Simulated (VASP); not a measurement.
## Hf2S: single point with r2SCAN

Crystal: Hf2S.

```
Hf S
1.0
     3.48287    0.00000    0.00000
    -1.74144    3.01626    0.00000
     0.00000    0.00000   11.52961
Hf S
4 2
Direct
  0.66667 0.33333 0.89939
  0.33333 0.66667 0.39939
  0.66667 0.33333 0.60061
  0.33333 0.66667 0.10061
  0.00000 0.00000 0.75000
  0.00000 0.00000 0.25000
```

This cell differs from its parent crystal: biaxial strain in the a-b plane: +3.0 %.

```
Program                : VASP 6.6.1
Task                   : single point
Functional             : r2SCAN
Potentials or basis    : VASP PAW PBE potentials, release 64 (Hf_pv, S)
Cutoff                 : 520 eV
k mesh                 : 12 × 12 × 4
Occupations            : gaussian, width 0.1 eV
Spin                   : no spin polarisation
Dipole correction      : no
Further INCAR settings : ALGO = Normal; EDIFF = 1e-07; NBANDS = 35
```

The pressure is -5.3 GPa. The largest force is 0.058 eV/Å. The band gap on the k mesh is zero (bands 26 and 27 overlap by 0.75 eV).

Forces in eV/Å, atoms in the order of the input:
```
Hf   0.000  0.000 -0.058
Hf   0.000  0.000 -0.058
Hf   0.000  0.000  0.058
Hf   0.000  0.000  0.058
S    0.000  0.000  0.000
S    0.000  0.000  0.000
```

Stress tensor (GPa, compression positive):
```
-7.63  0.00  0.00
 0.00 -7.63  0.00
 0.00  0.00 -0.74
```

Levels at points of the mesh, in eV from the Fermi level:
| k point | band 22 | band 23 | band 24 | band 25 | band 26 | band 27 | band 28 | band 29 | band 30 | band 31 |
| --- | --- | --- | --- | --- | --- | --- | --- | --- | --- | --- |
| (0.00, 0.00, 0.00) | -2.97 | -1.81 | -0.07 | -0.04 | 0.26 | 0.26 | 0.41 | 0.41 | 0.60 | 0.60 |
| (0.50, 0.00, 0.00) | -2.32 | -2.06 | -1.60 | -1.42 | -1.07 | -0.48 | 0.73 | 1.32 | 2.15 | 3.28 |
| (0.00, 0.00, 0.50) | -3.85 | -1.27 | -1.27 | 0.21 | 0.21 | 0.21 | 0.21 | 1.45 | 1.45 | 1.45 |
| (0.50, 0.00, 0.50) | -2.36 | -1.85 | -1.85 | -1.42 | -1.42 | 0.46 | 0.46 | 1.24 | 1.24 | 3.89 |

Wall time 10 min on 1 thread of Intel(R) Xeon(R) 6975P-C (Granite Rapids), with other jobs on the host, peak memory 0.4 GiB.

Caveat: the cell differs from its parent crystal (biaxial strain in the a-b plane: +3.0 %); the stress differs along the axes, from -8 to -1 GPa; the PAW data sets were made with another functional, which shifts forces and pressure a little; spin-orbit coupling is left out, which moves the levels of the heavy elements.
